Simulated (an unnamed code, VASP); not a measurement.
**Two plane-wave programs on CsCl**

```
CELL_PARAMETERS angstrom
4.12300 0.00000 0.00000
0.00000 4.12300 0.00000
0.00000 0.00000 4.12300
ATOMIC_POSITIONS crystal
Cs 0.00000 0.00000 0.00000
Cl 0.50000 0.50000 0.50000
```

Alike in both runs: task electric field gradients; functional PBEsol; k mesh 6 × 6 × 6; occupations fermi-dirac, width 0.03 eV; no spin polarisation.

```csv
,VASP,unnamed code
version,VASP 6.6.1,unnamed code
potentials or method,"VASP PAW PBE potentials, release 64 (Cs_sv, Cl)","PAW with the unnamed code's default frozen-core files, scalar-relativistic"
plane-wave cutoff (eV),400,420
valence electrons in the cell,16,16
```

```csv
,VASP,unnamed code,unnamed code less VASP
gap on the k mesh at the Fermi level (eV),5.05,5.06,+0.012
pressure (GPa),-0.6,-0.7,-0.04
```

VASP's potentials were made for PBE, not for PBEsol. With one functional, cell and mesh, what is left measures potentials, basis and numerics.

Spin-orbit coupling is off throughout.

Time and hardware:

- unnamed code: 4.2 s of wall time on 1 thread of an Arm Neoverse V1, started by `dft run input.yaml --threads 1 --pin off --max-ram 2048MiB --backend cpu --events-out ev --progress --plain --runs-dir out`.

Each time is that of a single run on a shared host, so it is rough. A run may also have computed things that aren't shown. The unnamed code was a development build. These times show the scale of the cost.
